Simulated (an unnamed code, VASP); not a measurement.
**Two plane-wave programs on Tl**

POSCAR

```
Tl
1.0
    3.4559983565      0.0000000000      0.0000000000
   -1.7279991783      2.9929823722      0.0000000000
    0.0000000000      0.0000000000      5.5250000000
Tl
2
Direct
    0.3333333333      0.6666666667      0.2500000000
    0.6666666667      0.3333333333      0.7500000000
```

INCAR.step1

```
SYSTEM = Tl
PREC = Accurate
ENCUT = 520
ISMEAR = -1
SIGMA = 0.05
LREAL = .FALSE.
LASPH = .TRUE.
NELM = 80
NBANDS = 20
GGA = PE
ALGO = Normal
EDIFF = 1E-4
LWAVE = .TRUE.
LCHARG = .FALSE.
```

The input INCAR.step2:

```
SYSTEM = Tl
PREC = Accurate
ENCUT = 520
EDIFF = 1E-8
ISMEAR = -1
SIGMA = 0.05
LREAL = .FALSE.
LASPH = .TRUE.
NELM = 80
ALGO = Normal
ISIF = 2
LWAVE = .FALSE.
LCHARG = .FALSE.
METAGGA = R2SCAN
LMIXTAU = .TRUE.
LEFG = .TRUE.
NBANDS = 20
ISTART = 1
```

Contents of KPOINTS:

```
Automatic mesh
0
G
  11 11 6
  0 0 0
```

Input for the unnamed code:

```yaml
crystal:
  lattice:
    - [3.4559983565, 0.0, 0.0]
    - [-1.7279991783, 2.9929823722, 0.0]
    - [0.0, 0.0, 5.525]
  atoms:
    - { symbol: Tl, position: [0.3333333333, 0.6666666667, 0.25] }
    - { symbol: Tl, position: [0.6666666667, 0.3333333333, 0.75] }
kpoints:
  mp_grid: { grid: [11, 11, 6] }
  band_path:
    path:
      - [0.0, 0.0, 0.0]
      - [0.5, 0.0, 0.0]
      - [0.3333333333, 0.3333333333, 0.0]
      - [0.0, 0.0, 0.0]
      - [0.0, 0.0, 0.5]
      - [0.5, 0.0, 0.5]
      - [0.3333333333, 0.3333333333, 0.5]
      - [0.0, 0.0, 0.5]
      - [0.5, 0.0, 0.5]
    npoints: 5
scf:
  occupations: { method: fermi_dirac, width: 0.05 }
hamiltonian:
  xc: r2scan
  pseudopotentials: { kind: paw }
output:
  forces: true
  stress: true
  eigenvalues: true
  efg: { contact_densities: true }
```

Alike in both runs: task electric field gradients; functional r2SCAN; k mesh 11 × 11 × 6; occupations fermi-dirac, width 0.05 eV; no spin polarisation.

|  | VASP | unnamed code |
| --- | --- | --- |
| version | VASP 6.6.1 | unnamed code |
| potentials or method | VASP PAW PBE potentials, release 64 (Tl_d) | PAW with the unnamed code's default frozen-core files, scalar-relativistic |
| plane-wave cutoff (eV) | 520 | 500 |
| valence electrons in the cell | 26 | 26 |

```csv
,VASP,unnamed code,unnamed code less VASP
pressure (GPa),1.9,1.9,+0.02
size of Vzz on the site where it differs most (V/Å²),25.7,26.8,+1.08
```

VASP's potentials were made for PBE, not for r2SCAN.

Spin-orbit coupling is off throughout.

Time and hardware:

|  | unnamed code | VASP |
| --- | --- | --- |
| wall time | 16 s | not given |
| run on | 1 thread | 1 core |
| processor | Arm Neoverse V1 | virtual AMD Turin |
| launch command | `dft run input.yaml --threads 1 --pin off --max-ram 2048MiB --backend cpu --events-out ev --progress --plain --runs-dir out` | `mpirun -np 1 vasp_std > vasp.out` |

Each run was timed once on a shared host, so it is rough. A time includes anything else that the run computed. The unnamed code was a development build. These times show the scale of the cost.
